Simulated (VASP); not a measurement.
# Mo3N4 (Pm-3m) in VASP: vibrations by perturbation theory with PBE

Aim: the vibrations by perturbation theory of Mo3N4 with PBE.

Program: VASP 6.6.1. These are calculated values, not measurements. Logs are shortened: lines on timing, memory, paths and dates and some standing lists are left out, and cuts for length are marked.

## 1. The cell of the first run

The structure is cubic, space group Pm-3m (No. 221). Conventional cell: a = 4.204 Å, b = 4.204 Å, c = 4.204 Å, α = 90.00°, β = 90.00°, γ = 90.00°. Mo (site symmetry 4/mmm) has 6 N at 2.10 Å within 2.8 Å. Within 2.8 Å of N (site symmetry m-3m) lie 6 Mo at 2.10 Å. Within 2.8 Å of N (site symmetry 4/mmm) lie 4 Mo at 2.10 Å.

## 2. Vibrations by perturbation theory, PBE

The input, INCAR:

```
ALGO = Normal ; EDIFF = 1E-8
ENCUT = 520 ; GGA = PE
IBRION = 8 ; ISIF = 2
ISMEAR = -1 ; KPAR = 2
LASPH = T ; LCHARG = F
LREAL = F ; LWAVE = F
NBANDS = 40 ; NELM = 80
NSW = 1 ; PREC = Accurate
SIGMA = 0.15
```

The input, KPOINTS:

```
k-points
0
Gamma
  8 8 8
```

The input, POSCAR:

```
Mo3N4
1.0
    4.2036780530      0.0000000000      0.0000000000
    0.0000000000      4.2036780530      0.0000000000
    0.0000000000      0.0000000000      4.2036780530
Mo N
3 4
Direct
    0.5000000000      0.5000000000      0.0000000000
    0.0000000000      0.5000000000      0.5000000000
    0.5000000000      0.0000000000      0.5000000000
    0.5000000000      0.5000000000      0.5000000000
    0.5000000000      0.0000000000      0.0000000000
    0.0000000000      0.5000000000      0.0000000000
    0.0000000000      0.0000000000      0.5000000000
```

Potentials or basis: VASP PAW PBE potentials, release 64 (Mo_sv, N).

Started as:

```bash
> cat potpaw_PBE.64/Mo_sv/POTCAR potpaw_PBE.64/N/POTCAR > POTCAR
> mpirun -np 2 vasp_std > vasp.out
```

OUTCAR:

```text
EDIFF = 1E-8
   ENCUT = 520
   GGA = PE
   IBRION = 8
   ISIF = 2
   ISMEAR = -1
   LASPH = T
   LREAL = F
   NELM = 80
   NSW = 1
   PREC = Accurate

 ion  position               nearest neighbor table
   1  0.500  0.500  0.000-   4 2.10   5 2.10   6 2.10   4 2.10   5 2.10   6 2.10   3 2.97   3 2.97
                             3 2.97   2 2.97   3 2.97   2 2.97   2 2.97   2 2.97
   2  0.000  0.500  0.500-   4 2.10   6 2.10   7 2.10   6 2.10   7 2.10   4 2.10   3 2.97   3 2.97
                             1 2.97   1 2.97   3 2.97   1 2.97   1 2.97   3 2.97
   3  0.500  0.000  0.500-   4 2.10   5 2.10   7 2.10   5 2.10   4 2.10   7 2.10   2 2.97   1 2.97
                             2 2.97   1 2.97   1 2.97   2 2.97   1 2.97   2 2.97
   4  0.500  0.500  0.500-   1 2.10   2 2.10   3 2.10   1 2.10   3 2.10   2 2.10
   5  0.500  0.000  0.000-   1 2.10   3 2.10   3 2.10   1 2.10
   6  0.000  0.500  0.000-   1 2.10   2 2.10   2 2.10   1 2.10
   7  0.000  0.000  0.500-   2 2.10   3 2.10   2 2.10   3 2.10

  LATTYP: Found a simple cubic cell.
[... 1308 lines left out ...]
  2X    -3.900493    0.000000   -0.000000    2.075966    0.000000   -0.000000   -3.900493    0.000000    0.000000   12.765074    0.000000    0.000000    0.214857    0.000000   -0.000000   -3.627455   -0.000000    0.000000   -3.627455    0.000000   -0.000000
  2Y     0.000000    0.447645    0.000000    0.000000    0.186722    0.000000    0.000000   -3.900486    0.000000    0.000000   -4.414648    0.000000    0.000000    0.661187    0.000000    0.000000    1.936909    0.000000    0.000000    5.082670    0.000000
  2Z     0.000000    0.000000   -3.900486    0.000000    0.000000    0.186722    0.000000    0.000000    0.447645    0.000000    0.000000   -4.414648    0.000000    0.000000    0.661187    0.000000    0.000000    5.082670    0.000000    0.000000    1.936909
  3X     0.447645    0.000000    0.000000   -3.900486    0.000000    0.000000    0.186722    0.000000    0.000000   -4.414648    0.000000    0.000000    1.936909    0.000000    0.000000    0.661187    0.000000    0.000000    5.082670    0.000000    0.000000
  3Y     0.000000   -3.900493   -0.000000    0.000000   -3.900493    0.000000    0.000000    2.075966   -0.000000    0.000000   12.765074    0.000000   -0.000000   -3.627455    0.000000    0.000000    0.214857   -0.000000    0.000000   -3.627455   -0.000000
  3Z     0.000000    0.000000   -3.900486    0.000000    0.000000    0.447645    0.000000    0.000000    0.186722    0.000000    0.000000   -4.414648    0.000000    0.000000    5.082670    0.000000    0.000000    0.661187    0.000000    0.000000    1.936909
  4X    -4.417089   -0.000000   -0.000000   12.765204    0.000000   -0.000000   -4.417089   -0.000000    0.000000   -6.262466    0.000000    0.000000    0.182348    0.000000   -0.000000    1.074547    0.000000   -0.000000    1.074547   -0.000000   -0.000000
  4Y    -0.000000   -4.417089   -0.000000   -0.000000   -4.417089    0.000000    0.000000   12.765204   -0.000000    0.000000   -6.262466    0.000000    0.000000    1.074547   -0.000000    0.000000    0.182348   -0.000000   -0.000000    1.074547   -0.000000
  4Z    -0.000000    0.000000   12.765204   -0.000000    0.000000   -4.417089   -0.000000    0.000000   -4.417089    0.000000    0.000000   -6.262466   -0.000000   -0.000000    1.074547    0.000000   -0.000000    1.074547    0.000000   -0.000000    0.182348
  5X     1.934182    0.000000   -0.000000    0.214591   -0.000000    0.000000    1.934182    0.000000   -0.000000    0.183267    0.000000   -0.000000   -8.033115   -0.000000    0.000000    1.883446   -0.000000   -0.000000    1.883446   -0.000000    0.000000
  5Y     0.000000    5.080793    0.000000    0.000000    0.659775    0.000000    0.000000   -3.631431    0.000000    0.000000    1.074953    0.000000    0.000000   -5.920909    0.000000    0.000000    1.883293    0.000000    0.000000    0.853526    0.000000
  5Z     0.000000    0.000000   -3.631431    0.000000    0.000000    0.659775    0.000000    0.000000    5.080793    0.000000    0.000000    1.074953    0.000000    0.000000   -5.920909    0.000000    0.000000    0.853526    0.000000    0.000000    1.883293
  6X     5.080793    0.000000    0.000000   -3.631431    0.000000    0.000000    0.659775    0.000000    0.000000    1.074953    0.000000    0.000000    1.883293    0.000000    0.000000   -5.920909    0.000000    0.000000    0.853526    0.000000    0.000000
  6Y     0.000000    1.934182    0.000000    0.000000    1.934182   -0.000000   -0.000000    0.214591    0.000000    0.000000    0.183267   -0.000000   -0.000000    1.883446   -0.000000   -0.000000   -8.033115    0.000000   -0.000000    1.883446    0.000000
  6Z     0.000000    0.000000   -3.631431    0.000000    0.000000    5.080793    0.000000    0.000000    0.659775    0.000000    0.000000    1.074953    0.000000    0.000000    0.853526    0.000000    0.000000   -5.920909    0.000000    0.000000    1.883293
  7X     0.659775    0.000000    0.000000   -3.631431    0.000000    0.000000    5.080793    0.000000    0.000000    1.074953    0.000000    0.000000    1.883293    0.000000    0.000000    0.853526    0.000000    0.000000   -5.920909    0.000000    0.000000
  7Y     0.000000    0.659775    0.000000    0.000000    5.080793    0.000000    0.000000   -3.631431    0.000000    0.000000    1.074953    0.000000    0.000000    0.853526    0.000000    0.000000    1.883293    0.000000    0.000000   -5.920909    0.000000
  7Z     0.000000    0.000000    0.214591    0.000000    0.000000    1.934182    0.000000   -0.000000    1.934182    0.000000    0.000000    0.183267    0.000000    0.000000    1.883446   -0.000000    0.000000    1.883446    0.000000    0.000000   -8.033115

 Eigenvectors and eigenvalues of the dynamical matrix
 ----------------------------------------------------

   1 f  =   13.790797 THz    86.650135 2PiTHz  460.011484 cm-1    57.034129 meV
             X         Y         Z           dx          dy          dz
      2.101839  2.101839  0.000000    -0.064902    0.108176    0.000114
      0.000000  2.101839  2.101839     0.183531    0.108176   -0.000040
      2.101839  0.000000  2.101839    -0.064902   -0.305906   -0.000040
      2.101839  2.101839  2.101839    -0.322523    0.537573   -0.000201
      2.101839  0.000000  0.000000    -0.207101   -0.324187    0.000121
      0.000000  2.101839  0.000000     0.194500    0.345191    0.000121
      0.000000  0.000000  2.101839     0.194500   -0.324187   -0.000129
[... 191 lines left out ...]
  21 f/i=    8.654827 THz    54.379879 2PiTHz  288.693937 cm-1    35.793470 meV
             X         Y         Z           dx          dy          dz
      2.101839  2.101839  0.000000    -0.000000    0.000000    0.716151
      0.000000  2.101839  2.101839     0.000000    0.000000   -0.360358
      2.101839  0.000000  2.101839    -0.000000   -0.000000   -0.360358
      2.101839  2.101839  2.101839     0.000000   -0.000000    0.412208
      2.101839  0.000000  0.000000    -0.000000    0.000000   -0.159554
      0.000000  2.101839  0.000000    -0.000000    0.000000   -0.159554
      0.000000  0.000000  2.101839    -0.000000    0.000000   -0.081125

--------------------------------------------------------------------------------------------------------

 ELASTIC MODULI CONTR FROM IONIC RELAXATION (kBar)
 Direction    XX          YY          ZZ          XY          YZ          ZX
 --------------------------------------------------------------------------------
 XX           0.0000      0.0000      0.0000      0.0000      0.0000      0.0000
 YY           0.0000      0.0000      0.0000      0.0000      0.0000      0.0000
 ZZ           0.0000      0.0000      0.0000      0.0000      0.0000      0.0000
 XY           0.0000      0.0000      0.0000      0.0000      0.0000      0.0000
 YZ           0.0000      0.0000      0.0000      0.0000      0.0000      0.0000
 ZX           0.0000      0.0000      0.0000      0.0000      0.0000      0.0000
 --------------------------------------------------------------------------------
```

It took 8.5 min on 2 MPI ranks of Intel Xeon 6975P-C (Granite Rapids), shared host; peak memory 0.76 GiB.

What came out:

```yaml
Highest_phonon_frequency_at_Γ: 460 cm⁻¹
Most_unstable_mode: 289i cm⁻¹
```

Phonon frequencies in cm⁻¹ (negative: imaginary):
```tsv
q point	frequencies
(0.000, 0.000, 0.000)	-289 -289 -289 -84 -84 -84 0 0 0 260 260 260 373 373 373 415 415 415 460 460 460
```

Caveat: some modes are imaginary.
